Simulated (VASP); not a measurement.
A run of VASP 6.6.1 is set up as follows.

File INCAR:

```
PREC = Accurate ; ENCUT = 520
EDIFF = 1E-6 ; ISMEAR = 0
SIGMA = 0.05 ; LREAL = F
LASPH = T ; NELM = 150
ALGO = Normal ; ISIF = 2
LWAVE = F ; LCHARG = F
ISPIN = 2 ; MAGMOM = 7.15 -2.71 -2.71 -2.71
LORBIT = 11 ; LMAXMIX = 6
GGA = PE ; NBANDS = 32
```

File KPOINTS:

```
Automatic mesh
0
Gamma
  8 8 8
```

The input POSCAR:

```
EuFe3
1.0
    3.9890830379      0.0000000000      0.0000000000
    0.0000000000      3.9890830379      0.0000000000
    0.0000000000      0.0000000000      3.9890830379
Eu Fe
1 3
Direct
    0.0000000000      0.0000000000      0.0000000000
    0.0000000000      0.5000000000      0.5000000000
    0.5000000000      0.5000000000      0.0000000000
    0.5000000000      0.0000000000      0.5000000000
```

Potentials or basis: VASP PAW PBE potentials, release 64 (Eu, Fe).

Run with:

```bash
$ cat potpaw_PBE.64/Eu/POTCAR potpaw_PBE.64/Fe/POTCAR > POTCAR
$ mpirun -np 1 vasp_std > vasp.out
```

Task: Estimate the net moment.

Result: -0.40 μB per cell.

Task: Estimate the pressure.

Result: -1.6 GPa.

Task: What does it give for the site moments?

Result: Eu +6.49; Fe -2.45 μB.

 The state reached can hang on the start; a lower one may exist.

Run time: the PBE single point behind this (4 atoms in its input) took 7.7 min of wall time on one MPI rank of virtual AMD Turin. The host was shared with other jobs.
